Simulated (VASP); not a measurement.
A run of VASP 6.6.1 is set up as follows.

Contents of POSCAR:

```
ZnS
1.0
    3.8323531103      0.0000000029      0.0000000000
   -1.9161765576      3.3189151483      0.0000000000
    0.0000000000      0.0000000000      6.2891363900
Zn S
2 2
Direct
    0.3333333333      0.6666666667      0.0053942600
    0.6666666667      0.3333333333      0.5053942600
    0.3333333333      0.6666666667      0.3796057400
    0.6666666667      0.3333333333      0.8796057400
```

INCAR.step1

```
ALGO = Normal ; EDIFF = 1E-4
ENCUT = 520 ; GGA = PE
ISMEAR = -1 ; LASPH = T
LCHARG = F ; LREAL = F
LWAVE = T ; NBANDS = 26
NELM = 80 ; PREC = Accurate
SIGMA = 0.02
```

Contents of INCAR.step2:

```
ALGO = Normal ; EDIFF = 1E-6
ENCUT = 520 ; ISIF = 2
ISMEAR = -1 ; ISTART = 1
LASPH = T ; LCHARG = F
LMIXTAU = T ; LREAL = F
LWAVE = F ; METAGGA = R2SCAN
NBANDS = 26 ; NELM = 80
PREC = Accurate ; SIGMA = 0.02
```

Contents of KPOINTS:

```
k-points
0
Gamma
  12 12 6
```

Potentials or basis: VASP PAW PBE potentials, release 64 (Zn, S).

The run is started by

```sh
$ cat potpaw_PBE.64/Zn/POTCAR potpaw_PBE.64/S/POTCAR > POTCAR
$ cp INCAR.step1 INCAR
$ mpirun -np 1 vasp_std > vasp.out
$ cp INCAR.step2 INCAR
$ mpirun -np 1 vasp_std > vasp.out
```

Task: Predict the pressure.

Result: -1.5 GPa.

Task: What does it give for the band gap on the k mesh?

Result: 2.69 eV.

Task: What does it give for the largest force?

Result: 0.010 eV/Å.

Forces in eV/Å, atoms in the order of the input:
```
Zn   0.000  0.000  0.010
Zn   0.000  0.000  0.010
S    0.000  0.000 -0.010
S    0.000  0.000 -0.010
```

Caveat: the PAW data sets were made with another functional, which shifts forces and pressure a little. r2SCAN opens gaps a little over a GGA but as a rule still falls short of measured ones.

Timing: the r2SCAN single point behind this (4 atoms in its input) needed 9.9 min (wall time) on one MPI rank of virtual AMD Turin. The host was shared, so the time is rough.
